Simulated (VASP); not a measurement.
Wanted: the native input for a VASP 6.6.1 run.

```
Task                   : single point
Functional             : PBE
Potentials or basis    : VASP PAW PBE potentials, release 64 (W_sv, O)
Cutoff                 : 520 eV
k mesh                 : 14 × 14 × 14
Occupations            : gaussian, width 0.1 eV
Spin                   : collinear spin
Starting moments       : [2.5, 0.0] μB
Hubbard terms          : W d U = 6.2 eV
Dipole correction      : no
Further INCAR settings : ALGO = Normal; EDIFF = 1e-06; NBANDS = 21
```

The structure of WO lies in POSCAR:

```
WO
1.0
    3.0757696509      0.0000000000      0.0000000000
    0.0000000000      3.0757696509      0.0000000000
    0.0000000000      0.0000000000      3.0757696509
W O
1 1
Direct
    0.0000000000      0.0000000000      0.0000000000
    0.5000000000      0.5000000000      0.5000000000
```

The input as run:

INCAR

```
PREC = Accurate
ENCUT = 520
EDIFF = 1E-6
ISMEAR = 0
SIGMA = 0.1
LREAL = False
LASPH = True
NELM = 150
ALGO = Normal
ISIF = 2
LWAVE = False
LCHARG = False
ISPIN = 2
MAGMOM = 2.5 0
LORBIT = 11
LMAXMIX = 4
LDAU = True
LDAUTYPE = 2
LDAUL = 2 -1
LDAUU = 6.2 0
LDAUJ = 0 0
LDAUPRINT = 1
GGA = PE
NBANDS = 21
```

KPOINTS

```
Automatic mesh
0
Gamma
  14 14 14
```

Potentials or basis: VASP PAW PBE potentials, release 64 (W_sv, O).

Launch:

```console
$ cat potpaw_PBE.64/W_sv/POTCAR potpaw_PBE.64/O/POTCAR > POTCAR
$ mpirun -np 1 vasp_std > vasp.out
```

It gave:

- Pressure: -24.2 GPa
- Net moment: 1.36 μB per cell
- Site moments: W +1.13; O +0.04 μB
- Valence electrons inside the program's atomic spheres: W 11.45; O 4.83

Caveat: the cell stands under tension.

It took 110 s on 1 thread of Intel(R) Xeon(R) Platinum 8259CL CPU @ 2.50GHz (Skylake/Cascade Lake) (shared host), peak memory 0.23 GiB.
